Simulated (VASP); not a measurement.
Runs of VASP 6.6.1 on ZnAu. The structure is that of space group Pm-3m (No. 221), or close to it. The cells are those of the table. 

```tsv
task	level	U	cell	smearing	gap on the mesh (eV)	pressure (GPa)	relaxed volume (Å³/atom)
single point	r2SCAN	-	a = 3.144 Å, 2 atoms	methfessel-paxton 0.01 eV	none	0.3	-
relaxation of cell and atoms	r2SCAN+D3(BJ)+U	Au d U = 2.0 eV	relaxed from a = 3.166 Å, 2 atoms	fermi-dirac 0.1 eV	none	0.0	(a)
relaxation of cell and atoms	r2SCAN	-	relaxed from a = 3.166 Å, 2 atoms	methfessel-paxton 0.01 eV	none	0.0	15.70
relaxation of cell and atoms	r2SCAN+U	Au d U = 6.0 eV	relaxed from a = 3.166 Å, 2 atoms	methfessel-paxton 0.1 eV	none	0.0	15.52
```

Alike in all rows: potentials or basis VASP PAW PBE potentials, release 64 (Au, Zn); no spin polarisation; k mesh 6 × 6 × 6; cutoff (eV) 550.

**Question.** Fill in the values left out.

**Answer.** (a) 15.29.

Caveats: the PAW data sets were made with another functional, which shifts forces and pressure a little; spin-orbit coupling is left out, which moves the levels of the heavy elements; U without spin polarisation on a metal has little footing (at least some runs); the U is typed as a test and isn't derived for this compound (at least some runs).

A k mesh can miss the band edges, and the runs leave out spin-orbit coupling on Au.

A gap of «none» marks levels without a gap at the run's occupations.

Wall-clock times with 2 atoms in the input: r2SCAN single point, 48 s; r2SCAN+U cell relaxation, 2.3 min; r2SCAN+D3(BJ)+U cell relaxation, 3.8 min; r2SCAN cell relaxation, 6.3 min. They ran on one MPI rank of Intel Xeon 8481C. Launch command: `mpirun -np 1 vasp_std > vasp.out`. Each time covers all that its run computed. The hosts were shared with other jobs, which can slow a run.
